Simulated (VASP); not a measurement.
Here is a VASP 6.6.1 calculation.

File INCAR:

```
ALGO = Fast
EDIFF = 1E-6
ENCUT = 520
GGA = PS
ISIF = 2
ISMEAR = 0
LASPH = True
LCHARG = False
LREAL = False
LWAVE = False
NBANDS = 28
NELM = 80
PREC = Accurate
SIGMA = 0.15
```

The input KPOINTS:

```
k-points
0
Gamma
  15 15 5
```

File POSCAR:

```
AlNi
1.0
    0.0000000000     -2.8618233747      0.0000000000
    0.0000000000      0.0000000000     -2.8618233747
   11.7854701242     -0.4769705624     -0.4769705624
Al Ni
3 3
Direct
    0.9898822330     -0.0101177670      0.0607066020
    0.9494111650     -0.0505888350      0.3035330098
    0.9089400971     -0.0910599029      0.5463594176
    0.3887045631      0.3887045631      0.6677726215
    0.4696466990      0.4696466990      0.1821198059
    0.4291756311      0.4291756311      0.4249462137
```

Potentials or basis: VASP PAW PBE potentials, release 64 (Al, Ni).

Run with:

```console
$ cat potpaw_PBE.64/Al/POTCAR potpaw_PBE.64/Ni/POTCAR > POTCAR
$ mpirun -np 1 vasp_std > vasp.out
```

**Question.** What does it give for the largest force?

**Answer.** 1.008 eV/Å.

**Question.** Predict the pressure.

**Answer.** -4.5 GPa.

Stress tensor (GPa, compression positive):
```
-2.60 -0.01 -0.01
-0.01 -5.49  0.00
-0.01  0.00 -5.49
```

Caveat: the cell differs from its parent crystal (the part above a cut slid along it); the cell stands under tension; the PAW data sets were made with another functional, which shifts forces and pressure a little. Spin polarisation is off, so any magnetic state and its effect on volume and gap are missing.

Time and hardware: the PBEsol single point behind this (6 atoms in its input) took 26 min (wall time) on one MPI rank of AMD EPYC 7R43 (Zen 3). The host was shared, so the time is rough.
